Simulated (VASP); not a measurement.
# MnGa3 (Fm-3m) in VASP: a series of runs

Runs on MnGa3. Level: PBEsol. Tasks: single point.

Program: VASP 6.6.1. These are calculated values, not measurements. Logs are shortened: lines on timing, memory, paths and dates and some standing lists are left out, and cuts for length are marked.

### Step 1. The cell of the first run

The structure is cubic, space group Fm-3m (No. 225). Conventional cell: a = 6.354 Å, b = 6.354 Å, c = 6.354 Å, α = 90.00°, β = 90.00°, γ = 90.00°. Within 3.6 Å of Ga (site symmetry -43m) lie 10 Ga at 2.75 to 3.18 Å and 4 Mn at 2.75 Å. Within 3.6 Å of Ga (site symmetry m-3m) lie 8 Ga at 2.75 Å and 6 Mn at 3.18 Å. Mn (site symmetry m-3m) has 14 Ga at 2.75 to 3.18 Å within 3.6 Å.

### Step 2. Single point, PBEsol, collinear spin, ferromagnetic start

INCAR reads:

```
SYSTEM = MnGa3
ALGO = Normal
EDIFF = 1E-6
ENCUT = 520
GGA = PS
ISIF = 2
ISMEAR = 0
ISPIN = 2
LASPH = .TRUE.
LCHARG = .FALSE.
LMAXMIX = 4
LORBIT = 11
LREAL = .FALSE.
LWAVE = .FALSE.
MAGMOM = 0 0 0 0.5
NBANDS = 38
NELM = 150
PREC = Accurate
SIGMA = 0.1
```

KPOINTS reads:

```
k-points
0
G
  12 12 12
  0 0 0
```

POSCAR reads:

```
MnGa3
1.0
    0.0000000000      3.1769426435      3.1769426435
    3.1769426435      0.0000000000      3.1769426435
    3.1769426435      3.1769426435      0.0000000000
Ga Mn
3 1
Direct
    0.2500000000      0.2500000000      0.2500000000
    0.7500000000      0.7500000000      0.7500000000
    0.5000000000      0.5000000000      0.5000000000
    0.0000000000      0.0000000000      0.0000000000
```

Potentials or basis: VASP PAW PBE potentials, release 64 (Ga_d, Mn_pv).

Run with:

```console
$ cat potpaw_PBE.64/Ga_d/POTCAR potpaw_PBE.64/Mn_pv/POTCAR > POTCAR
$ mpirun -np 1 vasp_std > vasp.out
```

OUTCAR:

```text
SYSTEM = MnGa3
   EDIFF = 1E-6
   ENCUT = 520
   GGA = PS
   ISIF = 2
   ISMEAR = 0
   ISPIN = 2
   LASPH = .TRUE.
   LORBIT = 11
   LREAL = .FALSE.
   NELM = 150
   PREC = Accurate

 ion  position               nearest neighbor table
   1  0.250  0.250  0.250-   4 2.75   3 2.75   4 2.75   3 2.75   4 2.75   4 2.75   3 2.75   3 2.75

   2  0.750  0.750  0.750-   3 2.75   4 2.75   3 2.75   3 2.75   4 2.75   3 2.75   4 2.75   4 2.75

   3  0.500  0.500  0.500-   1 2.75   2 2.75   1 2.75   1 2.75   2 2.75   1 2.75   2 2.75   2 2.75

   4  0.000  0.000  0.000-   2 2.75   1 2.75   2 2.75   1 2.75   2 2.75   2 2.75   1 2.75   1 2.75

  LATTYP: Found a face centered cubic cell.
 ALAT       =     6.3538852870

  Lattice vectors:

 A1 = (   0.0000000000,   3.1769426435,   3.1769426435)
 A2 = (   3.1769426435,   0.0000000000,   3.1769426435)
 A3 = (   3.1769426435,   3.1769426435,   0.0000000000)

Analysis of symmetry for initial positions (statically):
=====================================================================
 Subroutine PRICEL returns:
 Original cell was already a primitive cell.

 Routine SETGRP: Setting up the symmetry group for a
 face centered cubic supercell.

 Subroutine GETGRP returns: Found 48 space group operations
 (whereof 48 operations were pure point group operations)
 out of a pool of 48 trial point group operations.

The static configuration has the point symmetry O_h .

Analysis of symmetry for dynamics (positions and initial velocities):
=====================================================================
 Subroutine PRICEL returns:
 Original cell was already a primitive cell.

 Routine SETGRP: Setting up the symmetry group for a
 face centered cubic supercell.

 Subroutine GETGRP returns: Found 48 space group operations
 (whereof 48 operations were pure point group operations)
 out of a pool of 48 trial point group operations.

The dynamic configuration has the point symmetry O_h .

Analysis of structural, dynamic, and magnetic symmetry:
=====================================================================
 Subroutine PRICEL returns:
 Original cell was already a primitive cell.

 Routine SETGRP: Setting up the symmetry group for a
 face centered cubic supercell.

 Subroutine GETGRP returns: Found 48 space group operations
 (whereof 48 operations were pure point group operations)
 out of a pool of 48 trial point group operations.

The overall configuration has the point symmetry O_h .

[... 128 lines left out ...]
   LHFCALC =     F    Hartree Fock is set to
   AEXX    =    0.0000 exact exchange contribution
   IVDW    =     0    specifies the selected vdW correction
   LEPSILON=     F    determine dielectric tensor
   LRPA    =     F    only Hartree local field effects (RPA)
 spin polarized calculation
 Gauss-broadening in eV      SIGMA  =   0.10
  energy-cutoff  :      520.00
  volume of cell :       64.13
 maximum number of plane-waves:      1759
 NGX is ok and might be reduce to    36
   NGX = 17   NGY = 17   NGZ = 17

 number of electron      52.0000017 magnetization       3.6779636

 Free energy of the ion-electron system (eV)
  ---------------------------------------------------
  ext. energy  EPLUGINS =         0.00000000
  ---------------------------------------------------
  free energy    TOTEN  =       -18.90192426 eV

  energy without entropy =      -18.89302851  energy(sigma->0) =      -18.89747639

 E-fermi :   7.0215     XC(G=0): -11.9397

 val. band max:        6.9939421417   @ k =   0.1667   0.0833   0.0000
 cond. band min:       7.0223068524   @ k =   0.3333   0.0000   0.0000
 fundamental gap:      0.0283647107
 Fermi energy:         7.0214605488

 spin component 1

 k-point     1 :       0.0000    0.0000    0.0000
  band No.  band energies     occupation
      1     -42.7561      1.00000
      2     -42.7561      1.00000
      3     -42.7561      1.00000
      4      -8.1067      1.00000
      5      -8.1067      1.00000
      6      -8.0615      1.00000
[... 973 lines left out ...]
     37      17.2035      0.00000
     38      17.6383      0.00000

 [... further k-points ...]

 spin component 2

 k-point     1 :       0.0000    0.0000    0.0000
  band No.  band energies     occupation
      1     -39.1556      1.00000
      2     -39.1556      1.00000
      3     -39.1556      1.00000
      4      -8.0998      1.00000
      5      -8.0998      1.00000
      6      -8.0568      1.00000
[... 973 lines left out ...]
     37      17.5225      0.00000
     38      17.8851      0.00000

 [... further k-points ...]

------------------------ aborting loop because EDIFF is reached ----------------------------------------

  FORCE on cell =-STRESS in cart. coord.  units (eV):
  Direction    XX          YY          ZZ          XY          YZ          ZX
  --------------------------------------------------------------------------------------
  -------------------------------------------------------------------------------------
  Total        0.0389464      0.0389464      0.0389464     -0.0000000     -0.0000000     -0.0000000
  in kB        0.9730146      0.9730146      0.9730146     -0.0000000     -0.0000000     -0.0000000
  external PRESSURE =       0.9730146 kB  Pullay stress =       0.0000000 kB

 VOLUME and BASIS-vectors are now :
 -----------------------------------------------------------------------------
  energy-cutoff  :      520.00
  volume of cell :       64.13
      direct lattice vectors                 reciprocal lattice vectors
     0.000000000  3.176942643  3.176942643    -0.157384019  0.157384019  0.157384019
     3.176942643  0.000000000  3.176942643     0.157384019 -0.157384019  0.157384019
     3.176942643  3.176942643  0.000000000     0.157384019  0.157384019 -0.157384019

 POSITION                                       TOTAL-FORCE (eV/Angst)
 -----------------------------------------------------------------------------------
      1.58847      1.58847      1.58847         0.000000      0.000000      0.000000
      4.76541      4.76541      4.76541        -0.000000     -0.000000     -0.000000
      3.17694      3.17694      3.17694         0.000000      0.000000      0.000000
      0.00000      0.00000      0.00000         0.000000      0.000000      0.000000
 -----------------------------------------------------------------------------------
    total drift:                                0.000000      0.000000      0.000000

  FREE ENERGIE OF THE ION-ELECTRON SYSTEM (eV)
  ---------------------------------------------------
  free  energy   TOTEN  =       -18.9019242610 eV

  energy  without entropy=      -18.8930285090  energy(sigma->0) =      -18.89747639

 total charge

# of ion       s       p       d       tot
------------------------------------------
    1        0.983   0.681   9.978  11.642
    2        0.983   0.681   9.978  11.642
    3        0.992   0.633   9.989  11.614
    4        0.303   6.178   5.032  11.513
--------------------------------------------------
tot          3.261   8.174  34.977  46.413

 magnetization (x)

# of ion       s       p       d       tot
------------------------------------------
    1        0.010  -0.030   0.007  -0.013
    2        0.010  -0.030   0.007  -0.013
    3        0.043  -0.031   0.002   0.014
    4        0.024   0.050   3.405   3.480
--------------------------------------------------
tot          0.088  -0.041   3.421   3.469
```

It took 11 min on 1 thread of Intel Xeon 8259CL, shared host; peak memory 0.42 GiB.

Results:

* Free energy: -18.9019 eV
* Pressure: 0.1 GPa
* Net moment: 3.68 μB per cell
* Site moments: Ga -0.01, +0.01 (each value once); Mn +3.48 μB
* Valence electrons inside the program's atomic spheres: Ga 11.64, 11.61 (each value once); Mn 11.51

Caveat: the PAW data sets were made with another functional, which shifts forces and pressure a little.

### Step 3. Single point, PBEsol

This run uses another cell than the first one, of 14.16 Å³/atom.

INCAR reads:

```
  PREC = Accurate
  ENCUT = 520
  EDIFF = 1E-7
  ISMEAR = 0
  SIGMA = 0.1
  LREAL = F
  LASPH = T
  NELM = 80
  ALGO = Fast
  ISIF = 2
  LWAVE = F
  LCHARG = F
  GGA = PS
  NBANDS = 34
```

KPOINTS reads:

```
Automatic mesh
0
Gamma
  12 12 12
```

POSCAR reads:

```
MnGa3
1.0
    0.0000000000      3.0483617118      3.0483617118
    3.0483617118      0.0000000000      3.0483617118
    3.0483617118      3.0483617118      0.0000000000
Ga Mn
3 1
Direct
    0.2500000000      0.2500000000      0.2500000000
    0.7500000000      0.7500000000      0.7500000000
    0.5000000000      0.5000000000      0.5000000000
    0.0000000000      0.0000000000      0.0000000000
```

Potentials or basis: VASP PAW PBE potentials, release 64 (Ga_d, Mn_pv).

Run with:

```console
$ cat potpaw_PBE.64/Ga_d/POTCAR potpaw_PBE.64/Mn_pv/POTCAR > POTCAR
$ mpirun -np 1 vasp_std > vasp.out
```

Wall time 1.8 min (1 thread of Intel Xeon Platinum 8488C (Sapphire Rapids), shared host); peak memory 0.26 GiB.

The run converged. Its results:

```yaml
Free_energy: -18.2700 eV
Pressure: 0.2 GPa
Band_gap_on_the_k_mesh: zero (bands 26 and 27 overlap by 1.00 eV)
```

Levels at points of the mesh, in eV from the Fermi level:
```
           k point  band 23  band 24  band 25  band 26  band 27  band 28  band 29  band 30
(0.00, 0.00, 0.00)    -1.00    -0.61    -0.61     0.61     0.61     0.61     1.33     3.27
(0.50, 0.00, 0.00)    -1.62    -1.02    -0.53    -0.53     0.22     0.22     2.06     2.06
(0.50, 0.50, 0.00)    -4.07    -1.46    -0.53    -0.53    -0.37     0.71     1.60     7.71
```

Caveat: the PAW data sets were made with another functional, which shifts forces and pressure a little; the run has no spin polarisation. Spin polarisation is off, so any magnetic state and its effect on volume and gap are missing.
